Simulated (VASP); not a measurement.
Set up this calculation in VASP 6.6.1, as the native input.

* Task: G0W0 quasiparticle levels
* Functional: r2SCAN
* Potentials or basis: VASP PAW PBE potentials, release 64 (Br_GW, Ag_GW, I_GW)
* Cutoff: 500 eV
* k mesh: 4 × 4 × 2
* Occupations: gaussian, width 0.01 eV
* Spin: no spin polarisation
* Dipole correction: no
* GW scheme: G0W0
* GW iterations: 1
* Cutoff of the response function: 150
* Frequency points: 48
* Empty bands: 141
* Further INCAR settings: ALGO = EVGW0; EDIFF = 1e-08; NBANDS = 159

Crystal: Ag2IBr.

```
Br Ag I
1.0
     4.24079    0.00000    0.00000
     0.00000    4.24079    0.00000
     0.00000    0.00000    5.90564
Br Ag I
1 2 1
Direct
  0.00000 0.00000 0.00000
  0.00000 0.00000 0.50000
  0.50000 0.50000 0.00000
  0.50000 0.50000 0.50000
```

One way to write it, as run:

POSCAR

```
Ag2IBr
1.0
    4.2407943490      0.0000000000      0.0000000000
    0.0000000000      4.2407943490      0.0000000000
    0.0000000000      0.0000000000      5.9056360092
Br Ag I
1 2 1
Direct
    0.0000000000      0.0000000000      0.0000000000
    0.0000000000      0.0000000000      0.5000000000
    0.5000000000      0.5000000000      0.0000000000
    0.5000000000      0.5000000000      0.5000000000
```

INCAR.step1

```
SYSTEM = Ag2IBr
PREC     = Accurate       ! precision mode
ENCUT    = 500            ! plane-wave cutoff, eV
EDIFF    = 1E-8           ! SCF threshold, eV
ISMEAR   = 0              ! smearing method
SIGMA    = 0.01           ! smearing width, eV
LREAL    = .False.        ! projectors in reciprocal space
LASPH    = .True.         ! aspherical terms in the spheres
NELM     = 80             ! most SCF steps
ALGO     = Normal         ! electronic algorithm
LWAVE    = .True.         ! write WAVECAR
LCHARG   = .False.        ! write CHGCAR
METAGGA  = R2SCAN         ! meta-GGA
LMIXTAU  = .True.
```

INCAR.step2

```
SYSTEM = Ag2IBr
PREC     = Accurate       ! precision mode
ENCUT    = 500            ! plane-wave cutoff, eV
EDIFF    = 1E-8           ! SCF threshold, eV
ISMEAR   = 0              ! smearing method
SIGMA    = 0.01           ! smearing width, eV
LREAL    = .False.        ! projectors in reciprocal space
LASPH    = .True.         ! aspherical terms in the spheres
NELM     = 1              ! most SCF steps
ALGO     = Exact          ! electronic algorithm
LWAVE    = .True.         ! write WAVECAR
LCHARG   = .False.        ! write CHGCAR
METAGGA  = R2SCAN         ! meta-GGA
LMIXTAU  = .True.       
NBANDS   = 159            ! bands
LOPTICS  = .True.         ! frequency-dependent dielectric function
ISTART   = 1
```

INCAR.step3

```
SYSTEM = Ag2IBr
PREC     = Accurate       ! precision mode
ENCUT    = 500            ! plane-wave cutoff, eV
EDIFF    = 1E-8           ! SCF threshold, eV
ISMEAR   = 0              ! smearing method
SIGMA    = 0.01           ! smearing width, eV
LREAL    = .False.        ! projectors in reciprocal space
LASPH    = .True.         ! aspherical terms in the spheres
ALGO     = EVGW0          ! electronic algorithm
LWAVE    = .False.        ! write WAVECAR
LCHARG   = .False.        ! write CHGCAR
METAGGA  = R2SCAN         ! meta-GGA
LMIXTAU  = .True.       
NELMGW   = 1            
NBANDS   = 159            ! bands
ENCUTGW  = 150.0          ! cutoff of the response function
NOMEGA   = 48             ! frequency points
PRECFOCK = Fast         
ISTART   = 1            
NBANDSGW = 26
```

KPOINTS

```
Automatic mesh
0
Gamma
  4 4 2
  0 0 0
```

Potentials or basis: VASP PAW PBE potentials, release 64 (Br_GW, Ag_GW, I_GW).

The run is started by

```sh
$ cat potpaw_PBE.64/Br_GW/POTCAR potpaw_PBE.64/Ag_GW/POTCAR potpaw_PBE.64/I_GW/POTCAR > POTCAR
$ cp INCAR.step1 INCAR
$ mpirun -np 1 vasp_std > vasp.out
$ cp INCAR.step2 INCAR
$ mpirun -np 1 vasp_std > vasp.out
$ cp INCAR.step3 INCAR
$ mpirun -np 1 vasp_std > vasp.out
```

Results of the run:

```
Quasiparticle gap                                   : 1.86 eV
Least direct quasiparticle gap                      : 3.67 eV
Band gap of the starting levels on the mesh         : 1.03 eV
Least direct gap of the starting levels on the mesh : 2.93 eV
```

Caveat: the k points lie up to 0.53 Å⁻¹ apart; bands, screening cutoff and mesh are small and nothing is extrapolated, so the quasiparticle values aren't converged; spin-orbit coupling is left out, which moves the levels of the heavy elements.

Wall time 47 min on 1 thread of Intel Xeon 8259CL, on a shared host, peak memory 2.1 GiB.
